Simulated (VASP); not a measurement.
LiSi8O16 (a cell with a defect), 25 atoms in the cell. The cell holds a defect, 25 atoms: a = 8.726 Å, b = 8.726 Å, c = 7.186 Å, α = 65.69°, β = 65.69°, γ = 48.63°. 

- Program: VASP 6.6.1
- Task: single point
- Functional: PBE
- Potentials or basis: VASP PAW PBE potentials, release 64 (Si, O, Li_sv)
- Cutoff: 520 eV
- k mesh: 1 × 1 × 1
- Occupations: fermi-dirac, width 0.01 eV
- Spin: no spin polarisation
- Dipole correction: no
- Charge: 1
- Further INCAR settings: LREAL = Auto; ALGO = Normal; EDIFF = 1e-06; NBANDS = 84; NELECT = 130.0

Potentials or basis: VASP PAW PBE potentials, release 64 (Si, O, Li_sv).

Run with:

```sh
$ cat potpaw_PBE.64/Si/POTCAR potpaw_PBE.64/O/POTCAR potpaw_PBE.64/Li_sv/POTCAR > POTCAR
$ mpirun -np 1 vasp_gam > vasp.out
```

Hardware: 1 thread of Intel(R) Xeon(R) Platinum 8488C (Sapphire Rapids) (shared host).

**Question.** Estimate the wall time of this run.

**Answer.** Run time: 58 s on 1 thread of Intel(R) Xeon(R) Platinum 8488C (Sapphire Rapids) (shared host), peak memory 0.51 GiB. Counts: scf iterations 15, k points 1.
